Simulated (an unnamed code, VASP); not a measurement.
# GaN in VASP and in the unnamed code

Contents of POSCAR:

```
GaN
1.0
    3.2186221033      0.0000000000      0.0000000000
   -1.6093110517      2.7874085067      0.0000000000
    0.0000000000      0.0000000000      5.2435440617
Ga N
2 2
Direct
    0.3333333333      0.6666666667      0.0001330925
    0.6666666667      0.3333333333      0.5001330925
    0.3333333333      0.6666666667      0.3768669075
    0.6666666667      0.3333333333      0.8768669075
```

INCAR.step1

```
SYSTEM = GaN
PREC = Accurate
ENCUT = 660
ISMEAR = 0
SIGMA = 0.02
LREAL = .FALSE.
LASPH = .TRUE.
NELM = 120
NBANDS = 26
GGA = PE
ALGO = Normal
EDIFF = 1E-5
LWAVE = .TRUE.
LCHARG = .FALSE.
GGA_COMPAT = .FALSE.
```

The input INCAR.step2:

```
SYSTEM = GaN
PREC = Accurate
ENCUT = 660
EDIFF = 1E-6
ISMEAR = 0
SIGMA = 0.02
LREAL = .FALSE.
LASPH = .TRUE.
NELM = 120
ALGO = Normal
ISIF = 2
LWAVE = .FALSE.
LCHARG = .TRUE.
METAGGA = R2SCAN
LMIXTAU = .TRUE.
LELF = .TRUE.
LVHAR = .TRUE.
NBANDS = 26
ISTART = 1
GGA_COMPAT = .FALSE.
```

KPOINTS

```
Automatic mesh
0
G
  12 12 6
  0 0 0
```

Input for the unnamed code:

```yaml
crystal:
  lattice:
    - [3.2186221033, 0.0, 0.0]
    - [-1.6093110517, 2.7874085067, 0.0]
    - [0.0, 0.0, 5.2435440617]
  atoms:
    - { symbol: Ga, position: [0.3333333333, 0.6666666667, 0.0001330925] }
    - { symbol: Ga, position: [0.6666666667, 0.3333333333, 0.5001330925] }
    - { symbol: "N", position: [0.3333333333, 0.6666666667, 0.3768669075] }
    - { symbol: "N", position: [0.6666666667, 0.3333333333, 0.8768669075] }
basis:
  ecutwfc: 500
kpoints:
  mp_grid: { grid: [12, 12, 6] }
  band_path:
    path:
      - [[0.0, 0.0, 0.0], [0.5, 0.0, 0.0], [0.33333333, 0.33333333, 0.0], [0.0, 0.0, 0.0], [0.0, 0.0, 0.5], [0.5, 0.0, 0.5], [0.33333333, 0.33333333, 0.5], [0.0, 0.0, 0.5]]
      - [[0.5, 0.0, 0.5], [0.5, 0.0, 0.0]]
      - [[0.33333333, 0.33333333, 0.5], [0.33333333, 0.33333333, 0.0]]
    npoints: 10
hamiltonian:
  xc: r2scan
  pseudopotentials: { kind: paw, paw: { folder: soft_1 } }
scf:
  occupations: { method: gaussian, width: 0.02 }
  n_extra_bands: 8
output:
  forces: true
  stress: true
  eigenvalues: true
```

Alike in both runs: task single point; functional r2SCAN; k mesh 12 × 12 × 6; occupations gaussian, width 0.02 eV; no spin polarisation.

```csv
,VASP,unnamed code
version,VASP 6.6.1,unnamed code
potentials or method,"VASP PAW PBE potentials, release 64 (Ga_d, N)","scalar-relativistic, plane waves, PAW"
plane-wave cutoff (eV),660,500
valence electrons in the cell,36,36
```

```tsv
	VASP	unnamed code	unnamed code less VASP
gap on the k mesh at the Fermi level (eV)	2.11	2.12	+0.007
least direct gap on the mesh (eV)	2.11	2.12	+0.007
pressure (GPa)	-5.2	-6.1	-0.91
```

VASP's potentials were made for PBE, not for r2SCAN. With one functional, cell and mesh, what is left measures potentials, basis and numerics.

Run times:

- unnamed code: 9.1 s of wall time on 3 threads of an Intel Xeon at 2.3 GHz, started by `dft run input.yaml --threads 3 --pin off --max-ram 7168MiB --backend cpu --events-out ev --progress --plain --runs-dir out`.

Each run was timed once on a host shared with other jobs, which can slow it. A run may also have computed things that aren't shown. The unnamed code was a development build. These times show the scale of the cost.
